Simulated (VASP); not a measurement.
# CCl (P1) in VASP: single point with PBE

Aim: the single point of CCl with PBE.

All numbers are computed with VASP 6.6.1; they aren't measurements. Logs are shortened: lines on timing, memory, paths and dates and some standing lists are left out, and cuts for length are marked.

**1. The cell of the first run**

The typed cell holds 2 atoms: a = 3.835 Å, b = 3.673 Å, c = 3.810 Å, α = 91.48°, β = 87.67°, γ = 89.85°.

**2. Single point, PBE**

INCAR

```
ALGO     = Normal         # electronic algorithm
EDIFF    = 1E-6           # SCF threshold, eV
ENCUT    = 600            # plane-wave cutoff, eV
GGA      = PE             # functional
GGA_COMPAT= F            
ISIF     = 2              # what is computed and relaxed
ISMEAR   = 1              # smearing method
LASPH    = T              # aspherical terms in the spheres
LCHARG   = T              # write CHGCAR
LELF     = T              # ELF
LREAL    = F              # projectors in reciprocal space
LVHAR    = T            
LWAVE    = F              # write WAVECAR
NBANDS   = 12             # bands
NELM     = 120            # most SCF steps
PREC     = Accurate       # precision mode
SIGMA    = 0.0383         # smearing width, eV
```

KPOINTS

```
Automatic mesh
0
Gamma
  5 5 5
  0 0.5 0.5
```

POSCAR

```
CCl
1.0
    3.8345530000      0.0054540000      0.0778020000
    0.0054540000      3.6722370000     -0.0484400000
    0.0778020000     -0.0484400000      3.8085190000
Cl C
1 1
Direct
    0.0622490000      0.0302500000      0.8916930000
    0.4301700000      0.5677220000      0.4687430000
```

Potentials or basis: VASP PAW PBE potentials, release 64 (Cl, C).

Started as:

```sh
> cat potpaw_PBE.64/Cl/POTCAR potpaw_PBE.64/C/POTCAR > POTCAR
> mpirun -np 1 vasp_std > vasp.out
```

OUTCAR:

```text
EDIFF = 1E-6
   ENCUT = 600
   GGA = PE
   ISIF = 2
   ISMEAR = 1
   LASPH = T
   LREAL = F
   NELM = 120
   PREC = Accurate

 ion  position               nearest neighbor table
   1  0.062  0.030  0.892-
   2  0.430  0.568  0.469-

  LATTYP: Found a triclinic cell.
 ALAT       =     5.2947456949
 B/A-ratio  =     0.7243683282
 C/A-ratio  =     0.6936235903
 COS(alpha) =     0.0026391109
 COS(beta)  =     0.0205251308
 COS(gamma) =     0.6950987776

  Lattice vectors:

 A1 = (  -3.7567510000,  -0.0538940000,   3.7307170000)
 A2 = (  -3.8345530000,  -0.0054540000,  -0.0778020000)
 A3 = (  -0.0054540000,  -3.6722370000,   0.0484400000)

Analysis of symmetry for initial positions (statically):
=====================================================================
 Subroutine PRICEL returns:
 Original cell was already a primitive cell.

 Routine SETGRP: Setting up the symmetry group for a
 triclinic supercell.

 Subroutine GETGRP returns: Found  1 space group operations
 (whereof  1 operations were pure point group operations)
 out of a pool of  2 trial point group operations.

The static configuration has the point symmetry C_1 .

Analysis of symmetry for dynamics (positions and initial velocities):
=====================================================================
 Subroutine PRICEL returns:
 Original cell was already a primitive cell.

 Routine SETGRP: Setting up the symmetry group for a
 triclinic supercell.

 Subroutine GETGRP returns: Found  1 space group operations
 (whereof  1 operations were pure point group operations)
 out of a pool of  2 trial point group operations.

The dynamic configuration has the point symmetry C_1 .

 Subroutine INISYM returns: Found  1 space group operations
 (whereof  1 operations are pure point group operations),
 and found     1 'primitive' translations

----------------------------------------------------------------------------------------

                                     Primitive cell

  volume of cell :      53.5979

  direct lattice vectors                    reciprocal lattice vectors
     3.834553000  0.005454000  0.077802000     0.260895497 -0.000457861 -0.005335504
     0.005454000  3.672237000 -0.048440000    -0.000457861  0.272360077  0.003473462
     0.077802000 -0.048440000  3.808519000    -0.005335504  0.003473462  0.262722430

  length of vectors
     3.835346087  3.672560519  3.809621577     0.260950450  0.272382610  0.262799558

  position of ions in fractional coordinates (direct lattice)
     0.062249000  0.030250000  0.891693000
     0.430170000  0.567722000  0.468743000

  ion indices of the primitive-cell ions
   primitive index   ion index
                 1           1
                 2           2

----------------------------------------------------------------------------------------

 KPOINTS: Automatic mesh

Automatic generation of k-mesh.
 Grid dimensions read from file:
 generate k-points for:    5    5    5

 Generating k-lattice:

  Cartesian coordinates                     Fractional coordinates (reciprocal lattice)
     0.052179099 -0.000091572 -0.001067101     0.200000000  0.000000000  0.000000000
    -0.000091572  0.054472015  0.000694692     0.000000000  0.200000000 -0.000000000
    -0.001067101  0.000694692  0.052544486     0.000000000 -0.000000000  0.200000000

  Length of vectors
     0.052190090  0.054476522  0.052559912

  Shift w.r.t. Gamma in fractional coordinates (k-lattice)
     0.000000000  0.500000000  0.500000000

 Subroutine IBZKPT returns following result:
 ===========================================

 Found     63 irreducible k-points:

 Following reciprocal coordinates:
            Coordinates               Weight
  0.000000  0.100000  0.100000      2.000000
  0.200000  0.100000  0.100000      2.000000
  0.400000  0.100000  0.100000      2.000000
 -0.400000  0.100000  0.100000      2.000000
 -0.200000  0.100000  0.100000      2.000000
  0.000000  0.300000  0.100000      2.000000
[... 16 lines left out ...]
  0.400000 -0.100000  0.100000      2.000000
 -0.400000 -0.100000  0.100000      2.000000
 [... further k-points ...]
   k-points           NKPTS =     63   k-points in BZ     NKDIM =     63   number of bands    NBANDS=     12
   number of dos      NEDOS =    301   number of ions     NIONS =      2
   total plane-waves  NPLWV =  28800
   dimension x,y,z NGX =    32 NGY =   30 NGZ =   30
   dimension x,y,z NGXF=    64 NGYF=   60 NGZF=   60
   ions per type =               1   1
   NGX,Y,Z   is equivalent  to a cutoff of  13.87, 13.58, 13.09 a.u.
   NGXF,Y,Z  is equivalent  to a cutoff of  27.74, 27.16, 26.18 a.u.
 SYSTEM =  unknown system
   PREC   = accura    normal or accurate (medium, high low for compatibility)
   ISTART =      0    job   : 0-new  1-cont  2-samecut
   ICHARG =      2    charge: 1-file 2-atom 10-const
   ISPIN  =      1    spin polarized calculation?
   LNONCOLLINEAR =      F non collinear calculations
   LSORBIT =      F    spin-orbit coupling
   LASPH  =      T    aspherical Exc in radial PAW
   ENCUT  =  600.0 eV  44.10 Ry    6.64 a.u.   7.66  7.34  7.61*2*pi/ulx,y,z
   NELM   =    120;   NELMIN=  2; NELMDL= -5     # of ELM steps
   EDIFF  = 0.1E-05   stopping-criterion for ELM
   LREAL  =      F    real-space projection
   EDIFFG = 0.1E-04   stopping-criterion for IOM
   NSW    =      0    number of steps for IOM
   IBRION =     -1    ionic relax: 0-MD 1-quasi-New 2-CG
   NFREE  =      0    steps in history (QN), initial steepest desc. (CG)
   ISIF   =      2    stress and relaxation
   ISYM   =      2    0-nonsym 1-usesym 2-fastsym
   POTIM  = 0.5000    time-step for ionic-motion
   TEBEG  =    0.0;   TEEND  =   0.0 temperature during run
   PSTRESS=    0.0 pullay stress
   NELECT =      11.0000    total number of electrons
   NUPDOWN=      -1.0000    fix difference up-down
   EMIN   =  10.00;   EMAX   =-10.00  energy-range for DOS
   EFERMI =   0.00;   METHOD = LEGACY
   ISMEAR =     1;   SIGMA  =   0.04  broadening in eV -4-tet -1-fermi 0-gaus
   EFERMI_NEDOS =   21; number of points for ismear=-14 and -15
   IALGO  =     38    algorithm
   IMIX   =      4    mixing-type and parameters
     AMIX     =   0.40;   BMIX     =  1.00
     AMIX_MAG =   1.60;   BMIX_MAG =  1.00
  volume/ion in A,a.u.               =      26.80       180.85
  Fermi-wavevector in a.u.,A,eV,Ry     =   0.965658  1.824829 12.687365  0.932495
  Thomas-Fermi vector in A             =   2.095393
   LORBIT       =      0    0 simple, 1 ext, 2 COOP (PROOUT), +10 PAW based schemes
   GGA     = PE    functional components
   LHFCALC =     F    Hartree Fock is set to
   AEXX    =    0.0000 exact exchange contribution
   IVDW    =     0    specifies the selected vdW correction
   LEPSILON=     F    determine dielectric tensor
   LRPA    =     F    only Hartree local field effects (RPA)
 non-spin polarized calculation
 Methfessel and Paxton  Order N= 1 SIGMA  =   0.04
  energy-cutoff  :      600.00
  volume of cell :       53.60
 maximum number of plane-waves:      1804
   NGX = 15   NGY = 15   NGZ = 15

 number of electron      11.0000000 magnetization

 Free energy of the ion-electron system (eV)
  ---------------------------------------------------
  ext. energy  EPLUGINS =         0.00000000
  ---------------------------------------------------
  free energy    TOTEN  =        -3.87209678 eV

  energy without entropy =       -3.87184412  energy(sigma->0) =       -3.87201256

 E-fermi :  -0.7018     XC(G=0):  -7.6808

 val. band max:       -0.7085947005   @ k =   0.2000   0.1000   0.1000
 cond. band min:      -0.6990102745   @ k =   0.0000   0.3000   0.1000
 fundamental gap:      0.0095844260
 Fermi energy:        -0.7017658602

 k-point     1 :       0.0000    0.1000    0.1000
  band No.  band energies     occupation
      1     -15.1824      2.00000
      2      -9.5167      2.00000
      3      -3.0435      2.00000
      4      -2.8693      2.00000
      5      -2.5062      2.00000
      6      -0.3825     -0.00000
      7      -0.0252     -0.00000
      8       0.1236      0.00000
      9       7.2131      0.00000
     10       8.3817      0.00000
     11       8.5346      0.00000
     12      12.9203      0.00000

 k-point     2 :       0.2000    0.1000    0.1000
  band No.  band energies     occupation
      1     -15.1277      2.00000
      2      -9.5284      2.00000
      3      -3.3486      2.00000
      4      -2.7736      2.00000
      5      -2.4681      2.00000
      6      -0.7086      1.29652
      7      -0.1323     -0.00000
      8       0.2714      0.00000
      9       7.9067      0.00000
     10       8.5411      0.00000
     11       9.0769      0.00000
     12      12.1205      0.00000

 k-point     3 :       0.4000    0.1000    0.1000
  band No.  band energies     occupation
      1     -15.0299      2.00000
      2      -9.5924      2.00000
      3      -3.4911      2.00000
      4      -2.7011      2.00000
      5      -2.5908      2.00000
      6      -0.9136      2.00000
      7      -0.3047     -0.00000
      8       0.1136      0.00000
      9       8.9185      0.00000
     10       9.1642      0.00000
     11       9.9778      0.00000
     12      11.2312      0.00000
[... 286 lines left out ...]
 k-point    23 :       0.4000   -0.1000    0.1000
  band No.  band energies     occupation
      1     -15.0308      2.00000
      2      -9.5949      2.00000
      3      -3.3402      2.00000
      4      -2.8852      2.00000
      5      -2.5269      2.00000
      6      -0.9219      2.00000
      7      -0.2090     -0.00000
      8      -0.0429     -0.00000
      9       8.8875      0.00000
     10       9.2865      0.00000
     11       9.9658      0.00000
     12      11.6135      0.00000

 k-point    24 :      -0.4000   -0.1000    0.1000
  band No.  band energies     occupation
      1     -15.0286      2.00000
      2      -9.6058      2.00000
      3      -3.2971      2.00000
      4      -2.8945      2.00000
      5      -2.5294      2.00000
      6      -0.9117      2.00000
      7      -0.2622     -0.00000
      8      -0.0410     -0.00000
      9       8.8656      0.00000
     10       9.3186      0.00000
     11      10.1757      0.00000
     12      11.4454      0.00000

 [... further k-points ...]

------------------------ aborting loop because EDIFF is reached ----------------------------------------

  FORCE on cell =-STRESS in cart. coord.  units (eV):
  Direction    XX          YY          ZZ          XY          YZ          ZX
  --------------------------------------------------------------------------------------
  -------------------------------------------------------------------------------------
  Total       -2.5716192     -3.3975735     -3.1715757      0.4539257     -0.5724439      1.1877693
  in kB      -76.8722974   -101.5621916    -94.8065391     13.5690049    -17.1118188     35.5054722
  external PRESSURE =     -91.0803427 kB  Pullay stress =       0.0000000 kB

 VOLUME and BASIS-vectors are now :
 -----------------------------------------------------------------------------
  energy-cutoff  :      600.00
  volume of cell :       53.60
      direct lattice vectors                 reciprocal lattice vectors
     3.834553000  0.005454000  0.077802000     0.260895497 -0.000457861 -0.005335504
     0.005454000  3.672237000 -0.048440000    -0.000457861  0.272360077  0.003473462
     0.077802000 -0.048440000  3.808519000    -0.005335504  0.003473462  0.262722430

 POSITION                                       TOTAL-FORCE (eV/Angst)
 -----------------------------------------------------------------------------------
      0.30824      0.06823      3.39941         1.221476     -0.439989     -0.951561
      1.68908      2.06445      1.79118        -1.221476      0.439989      0.951561
 -----------------------------------------------------------------------------------
    total drift:                                0.000114     -0.000105     -0.000102

  FREE ENERGIE OF THE ION-ELECTRON SYSTEM (eV)
  ---------------------------------------------------
  free  energy   TOTEN  =        -3.8720967830 eV

  energy  without entropy=       -3.8718441168  energy(sigma->0) =       -3.87201256
```

Wall time 20 s (1 thread of Intel Xeon 8481C, shared host); peak memory 0.19 GiB.

What came out:

* Free energy: -3.8721 eV
* Pressure: -9.1 GPa
* Largest force: 1.610 eV/Å
* Band gap on the k mesh: zero (an odd number of electrons rules out a gap without spin polarisation)

Forces in eV/Å, atoms in the order of the input:
```
Cl   1.221 -0.440 -0.952
C   -1.221  0.440  0.952
```

Caveat: the cell stands under tension; an odd number of electrons without spin polarisation forces a metal; a magnetic or distorted state may lie lower.
